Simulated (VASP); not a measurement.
# Ni (Fm-3m) in VASP: a series of runs

The runs below take Ni through single point, with PBE.

Everything below comes from runs of VASP 6.6.1. Logs are shortened: lines on timing, memory, paths and dates and some standing lists are left out, and cuts for length are marked.

## (1) The cell of the first run

It takes space group Fm-3m (No. 225, cubic). The conventional cell has a = 3.654 Å, b = 3.654 Å, c = 3.654 Å, α = 90.00°, β = 90.00°, γ = 90.00°. Within 3.4 Å of Ni (site symmetry m-3m) lie 12 Ni at 2.58 Å.

## (2) Single point, PBE, collinear spin (12.19 Å³/atom)

INCAR

```
SYSTEM = Ni
ALGO = Fast
EDIFF = 1E-6
ENCUT = 520
GGA = PE
ISIF = 2
ISMEAR = 0
ISPIN = 2
LASPH = .TRUE.
LCHARG = .FALSE.
LMAXMIX = 4
LORBIT = 11
LREAL = .FALSE.
LWAVE = .FALSE.
MAGMOM = 0.125
NBANDS = 15
NELM = 150
NUPDOWN = 0.125
PREC = Accurate
SIGMA = 0.15
```

KPOINTS

```
k-points
0
G
  24 24 24
  0 0 0
```

POSCAR

```
Ni
1.0
    0.0000000000      1.8268605533      1.8268605533
    1.8268605533      0.0000000000      1.8268605533
    1.8268605533      1.8268605533      0.0000000000
Ni
1
Direct
    0.0000000000      0.0000000000      0.0000000000
```

Potentials or basis: VASP PAW PBE potentials, release 64 (Ni).

Launch:

```sh
cat potpaw_PBE.64/Ni/POTCAR > POTCAR
mpirun -np 1 vasp_std > vasp.out
```

OUTCAR:

```text
SYSTEM = Ni
   EDIFF = 1E-6
   ENCUT = 520
   GGA = PE
   ISIF = 2
   ISMEAR = 0
   ISPIN = 2
   LASPH = .TRUE.
   LORBIT = 11
   LREAL = .FALSE.
   NELM = 150
   NUPDOWN = 0.125
   PREC = Accurate

 ion  position               nearest neighbor table
   1  0.000  0.000  0.000-

  LATTYP: Found a face centered cubic cell.
 ALAT       =     3.6537211066

  Lattice vectors:

 A1 = (   0.0000000000,   1.8268605533,   1.8268605533)
 A2 = (   1.8268605533,   0.0000000000,   1.8268605533)
 A3 = (   1.8268605533,   1.8268605533,   0.0000000000)

Analysis of symmetry for initial positions (statically):
=====================================================================
 Subroutine PRICEL returns:
 Original cell was already a primitive cell.

 Routine SETGRP: Setting up the symmetry group for a
 face centered cubic supercell.

 Subroutine GETGRP returns: Found 48 space group operations
 (whereof 48 operations were pure point group operations)
 out of a pool of 48 trial point group operations.

The static configuration has the point symmetry O_h .

Analysis of symmetry for dynamics (positions and initial velocities):
=====================================================================
 Subroutine PRICEL returns:
 Original cell was already a primitive cell.

 Routine SETGRP: Setting up the symmetry group for a
 face centered cubic supercell.

 Subroutine GETGRP returns: Found 48 space group operations
 (whereof 48 operations were pure point group operations)
 out of a pool of 48 trial point group operations.

The dynamic configuration has the point symmetry O_h .

Analysis of structural, dynamic, and magnetic symmetry:
=====================================================================
 Subroutine PRICEL returns:
 Original cell was already a primitive cell.

 Routine SETGRP: Setting up the symmetry group for a
 face centered cubic supercell.

 Subroutine GETGRP returns: Found 48 space group operations
 (whereof 48 operations were pure point group operations)
 out of a pool of 48 trial point group operations.

The overall configuration has the point symmetry O_h .

 Subroutine INISYM returns: Found 48 space group operations
 (whereof 48 operations are pure point group operations),
 and found     1 'primitive' translations

----------------------------------------------------------------------------------------

                                     Primitive cell

  volume of cell :      12.1940

  direct lattice vectors                    reciprocal lattice vectors
     0.000000000  1.826860553  1.826860553    -0.273693577  0.273693577  0.273693577
     1.826860553  0.000000000  1.826860553     0.273693577 -0.273693577  0.273693577
     1.826860553  1.826860553  0.000000000     0.273693577  0.273693577 -0.273693577

  length of vectors
     2.583570971  2.583570971  2.583570971     0.474051182  0.474051182  0.474051182

  position of ions in fractional coordinates (direct lattice)
     0.000000000  0.000000000  0.000000000

  ion indices of the primitive-cell ions
   primitive index   ion index
                 1           1

----------------------------------------------------------------------------------------

 KPOINTS: k-points

Automatic generation of k-mesh.
 Grid dimensions read from file:
 generate k-points for:   24   24   24

 Generating k-lattice:

  Cartesian coordinates                     Fractional coordinates (reciprocal lattice)
    -0.011403899  0.011403899  0.011403899     0.041666667  0.000000000  0.000000000
     0.011403899 -0.011403899  0.011403899     0.000000000  0.041666667  0.000000000
     0.011403899  0.011403899 -0.011403899     0.000000000  0.000000000  0.041666667

  Length of vectors
     0.019752133  0.019752133  0.019752133

  Shift w.r.t. Gamma in fractional coordinates (k-lattice)
     0.000000000  0.000000000  0.000000000

 Subroutine IBZKPT returns following result:
 ===========================================

 Found    413 irreducible k-points:

 Following reciprocal coordinates:
            Coordinates               Weight
  0.000000  0.000000  0.000000      1.000000
  0.041667  0.000000  0.000000      8.000000
  0.083333  0.000000  0.000000      8.000000
  0.125000  0.000000  0.000000      8.000000
  0.166667  0.000000  0.000000      8.000000
  0.208333  0.000000  0.000000      8.000000
[... 16 lines left out ...]
  0.416667  0.041667  0.000000     24.000000
  0.458333  0.041667  0.000000     24.000000
 [... further k-points ...]
   k-points           NKPTS =    413   k-points in BZ     NKDIM =    413   number of bands    NBANDS=     15
   number of dos      NEDOS =    301   number of ions     NIONS =      1
   total plane-waves  NPLWV =   8000
   dimension x,y,z NGX =    20 NGY =   20 NGZ =   20
   dimension x,y,z NGXF=    40 NGYF=   40 NGZF=   40
   ions per type =               1
   NGX,Y,Z   is equivalent  to a cutoff of  12.87, 12.87, 12.87 a.u.
   NGXF,Y,Z  is equivalent  to a cutoff of  25.74, 25.74, 25.74 a.u.
 SYSTEM =  Ni
   PREC   = accura    normal or accurate (medium, high low for compatibility)
   ISTART =      0    job   : 0-new  1-cont  2-samecut
   ICHARG =      2    charge: 1-file 2-atom 10-const
   ISPIN  =      2    spin polarized calculation?
   LNONCOLLINEAR =      F non collinear calculations
   LSORBIT =      F    spin-orbit coupling
   LASPH  =      T    aspherical Exc in radial PAW
   ENCUT  =  520.0 eV  38.22 Ry    6.18 a.u.   4.80  4.80  4.80*2*pi/ulx,y,z
   NELM   =    150;   NELMIN=  2; NELMDL= -5     # of ELM steps
   EDIFF  = 0.1E-05   stopping-criterion for ELM
   LREAL  =      F    real-space projection
   EDIFFG = 0.1E-04   stopping-criterion for IOM
   NSW    =      0    number of steps for IOM
   IBRION =     -1    ionic relax: 0-MD 1-quasi-New 2-CG
   NFREE  =      0    steps in history (QN), initial steepest desc. (CG)
   ISIF   =      2    stress and relaxation
   ISYM   =      2    0-nonsym 1-usesym 2-fastsym
   POTIM  = 0.5000    time-step for ionic-motion
   TEBEG  =    0.0;   TEEND  =   0.0 temperature during run
   PSTRESS=    0.0 pullay stress
   NELECT =      10.0000    total number of electrons
   NUPDOWN=       0.1250    fix difference up-down
   EMIN   =  10.00;   EMAX   =-10.00  energy-range for DOS
   EFERMI =   0.00;   METHOD = LEGACY
   ISMEAR =     0;   SIGMA  =   0.15  broadening in eV -4-tet -1-fermi 0-gaus
   EFERMI_NEDOS =   21; number of points for ismear=-14 and -15
   IALGO  =     68    algorithm
   IMIX   =      4    mixing-type and parameters
     AMIX     =   0.40;   BMIX     =  1.00
     AMIX_MAG =   1.60;   BMIX_MAG =  1.00
  volume/ion in A,a.u.               =      12.19        82.29
  Fermi-wavevector in a.u.,A,eV,Ry     =   1.532355  2.895731 31.948008  2.348112
  Thomas-Fermi vector in A             =   2.639573
   LORBIT       =     11    0 simple, 1 ext, 2 COOP (PROOUT), +10 PAW based schemes
   GGA     = PE    functional components
   LHFCALC =     F    Hartree Fock is set to
   AEXX    =    0.0000 exact exchange contribution
   IVDW    =     0    specifies the selected vdW correction
   LEPSILON=     F    determine dielectric tensor
   LRPA    =     F    only Hartree local field effects (RPA)
 spin polarized calculation
 RMM-DIIS sequential band-by-band and
 Gauss-broadening in eV      SIGMA  =   0.15
  energy-cutoff  :      520.00
  volume of cell :       12.19
 maximum number of plane-waves:       342
   NGX =  9   NGY =  9   NGZ =  9

 number of electron      10.0000000 magnetization       0.1250000

 number of electron       9.9999999 magnetization       0.1250000

 Free energy of the ion-electron system (eV)
  ---------------------------------------------------
  ext. energy  EPLUGINS =         0.00000000
  ---------------------------------------------------
  free energy    TOTEN  =        -5.35292147 eV

  energy without entropy =       -5.31031650  energy(sigma->0) =       -5.33161898

 E-fermi :   7.7096     XC(G=0): -12.5937

 val. band max:        7.7093131948   @ k =   0.4167   0.3333   0.0000
 cond. band min:       7.6175556837   @ k =   0.5000   0.2917   0.0000
 fundamental gap:     -0.0917575111
 Fermi energy:         7.6149892651

 spin component 1

 k-point     1 :       0.0000    0.0000    0.0000
  band No.  band energies     occupation
      1      -0.3991      1.00000
      2       6.0163      1.00000
      3       6.0163      1.00000
      4       6.0163      1.00000
      5       6.9629      1.00000
      6       6.9629      1.00000
      7      30.5376      0.00000
      8      33.5929      0.00000
      9      33.5929      0.00000
     10      33.5929      0.00000
     11      36.2864      0.00000
     12      36.2864      0.00000
     13      36.2864      0.00000
     14      39.3512      0.00000
     15      44.6095      0.00000

 k-point     2 :       0.0417    0.0000    0.0000
  band No.  band energies     occupation
      1      -0.3365      1.00000
      2       6.0009      1.00000
      3       6.0296      1.00000
      4       6.0296      1.00000
      5       6.9573      1.00000
      6       6.9573      1.00000
      7      30.3093      0.00000
      8      32.6071      0.00000
      9      33.4077      0.00000
     10      33.4077      0.00000
     11      36.5541      0.00000
     12      36.5541      0.00000
     13      37.0998      0.00000
     14      39.7533      0.00000
     15      43.8815      0.00000
[... 365 lines left out ...]
      3       6.0714      1.00000
      4       6.5314      1.00000
      5       7.4951      0.87073
      6       7.5914      0.58816
      7      14.9125      0.00000
      8      29.0289      0.00000
      9      29.7023      0.00000
     10      30.8983      0.00000
     11      34.2109      0.00000
     12      35.1294      0.00000
     13      39.0915      0.00000
     14      46.8667      0.00000
     15      49.4046      0.00000

 k-point    24 :       0.4583    0.0417    0.0000
  band No.  band energies     occupation
      1       3.7669      1.00000
      2       5.9877      1.00000
      3       6.0392      1.00000
      4       6.9516      1.00000
      5       7.5496      0.73131
      6       7.8912      0.00461
      7      13.6848      0.00000
      8      28.8476      0.00000
      9      29.8394      0.00000
     10      30.4512      0.00000
     11      34.2027      0.00000
     12      34.6016      0.00000
     13      39.2499      0.00000
     14      48.5689      0.00000
     15      50.8098      0.00000

 [... further k-points ...]

 spin component 2

 k-point     1 :       0.0000    0.0000    0.0000
  band No.  band energies     occupation
      1      -0.4167      1.00000
      2       6.1766      1.00000
      3       6.1766      1.00000
      4       6.1766      1.00000
      5       7.0747      1.00000
      6       7.0747      1.00000
      7      30.4890      0.00000
      8      33.5819      0.00000
      9      33.5819      0.00000
     10      33.5819      0.00000
     11      36.2972      0.00000
     12      36.2972      0.00000
     13      36.2972      0.00000
     14      39.3147      0.00000
     15      44.6368      0.00000

 k-point     2 :       0.0417    0.0000    0.0000
  band No.  band energies     occupation
      1      -0.3541      1.00000
      2       6.1607      1.00000
      3       6.1901      1.00000
      4       6.1901      1.00000
      5       7.0690      1.00000
      6       7.0690      1.00000
      7      30.2668      0.00000
      8      32.5976      0.00000
      9      33.3999      0.00000
     10      33.3999      0.00000
     11      36.5613      0.00000
     12      36.5613      0.00000
     13      37.0981      0.00000
     14      39.7232      0.00000
     15      43.9057      0.00000
[... 365 lines left out ...]
      3       6.1989      1.00000
      4       6.5896      1.00000
      5       7.6467      0.72362
      6       7.7235      0.44814
      7      14.9640      0.00000
      8      28.9911      0.00000
      9      29.7113      0.00000
     10      30.9107      0.00000
     11      34.2015      0.00000
     12      35.1257      0.00000
     13      39.0996      0.00000
     14      46.8712      0.00000
     15      49.4062      0.00000

 k-point    24 :       0.4583    0.0417    0.0000
  band No.  band energies     occupation
      1       3.8468      1.00000
      2       6.1099      1.00000
      3       6.1648      1.00000
      4       7.0129      1.00000
      5       7.7035      0.52308
      6       7.9857      0.00463
      7      13.7522      0.00000
      8      28.8095      0.00000
      9      29.8480      0.00000
     10      30.4616      0.00000
     11      34.1947      0.00000
     12      34.5985      0.00000
     13      39.2618      0.00000
     14      48.5726      0.00000
     15      50.8103      0.00000

 [... further k-points ...]

------------------------ aborting loop because EDIFF is reached ----------------------------------------

  FORCE on cell =-STRESS in cart. coord.  units (eV):
  Direction    XX          YY          ZZ          XY          YZ          ZX
  --------------------------------------------------------------------------------------
  -------------------------------------------------------------------------------------
  Total       -1.3238828     -1.3238828     -1.3238828     -0.0000000     -0.0000000      0.0000000
  in kB     -173.9457943   -173.9457943   -173.9457943     -0.0000000     -0.0000000      0.0000000
  external PRESSURE =    -173.9457943 kB  Pullay stress =       0.0000000 kB

 VOLUME and BASIS-vectors are now :
 -----------------------------------------------------------------------------
  energy-cutoff  :      520.00
  volume of cell :       12.19
      direct lattice vectors                 reciprocal lattice vectors
     0.000000000  1.826860553  1.826860553    -0.273693577  0.273693577  0.273693577
     1.826860553  0.000000000  1.826860553     0.273693577 -0.273693577  0.273693577
     1.826860553  1.826860553  0.000000000     0.273693577  0.273693577 -0.273693577

 POSITION                                       TOTAL-FORCE (eV/Angst)
 -----------------------------------------------------------------------------------
      0.00000      0.00000      0.00000         0.000000      0.000000      0.000000
 -----------------------------------------------------------------------------------
    total drift:                                0.000000     -0.000000      0.000000

  FREE ENERGIE OF THE ION-ELECTRON SYSTEM (eV)
  ---------------------------------------------------
  free  energy   TOTEN  =        -5.3529214687 eV

  energy  without entropy=       -5.3103164963  energy(sigma->0) =       -5.33161898

 total charge

# of ion       s       p       d       tot
------------------------------------------
    1        0.449   0.400   8.285   9.134

 magnetization (x)

# of ion       s       p       d       tot
------------------------------------------
    1       -0.002  -0.007   0.141   0.131
```

Run time: 61 s. Hardware: 1 thread of Intel Xeon 6975P-C (Granite Rapids), shared host; peak memory 0.22 GiB.

What came out:

- Free energy: -5.3529 eV
- Pressure: -17.4 GPa
- Net moment: 0.12 μB per cell
- Site moments: Ni +0.13 μB
- Valence electrons inside the program's atomic spheres: Ni 9.13

Caveat: the cell stands under tension; the total moment is fixed, so each spin has its own Fermi level and the state may be an excited one.

## (3) Single point, PBE, collinear spin, ferromagnetic start (12.19 Å³/atom)

INCAR

```
SYSTEM = Ni
  PREC = Accurate
  ENCUT = 520
  EDIFF = 1E-7
  ISMEAR = 0
  SIGMA = 0.15
  LREAL = .FALSE.
  LASPH = .TRUE.
  NELM = 150
  ALGO = Normal
  ISIF = 2
  LWAVE = .FALSE.
  LCHARG = .FALSE.
  ISPIN = 2
  MAGMOM = 0.375
  LORBIT = 11
  NUPDOWN = 0.375
  LMAXMIX = 4
  GGA = PE
  NBANDS = 15
```

KPOINTS

```
regular mesh
0
G
  24 24 24
  0 0 0
```

POSCAR is that of step 2.

Potentials or basis: VASP PAW PBE potentials, release 64 (Ni).

Launch:

```sh
cat potpaw_PBE.64/Ni/POTCAR > POTCAR
mpirun -np 1 vasp_std > vasp.out
```

It took 60 s on 1 thread of Intel Xeon 6975P-C (Granite Rapids), shared host; peak memory 0.22 GiB.

Results (log left out):

```yaml
Free_energy: -5.3756 eV
Pressure: -17.3 GPa
Net_moment: 0.38 μB per cell
Site_moments: Ni +0.39 μB
Valence_electrons_inside_the_program's_atomic_spheres: Ni 9.13
```

Caveat: the cell stands under tension; the total moment is fixed, so each spin has its own Fermi level and the state may be an excited one.
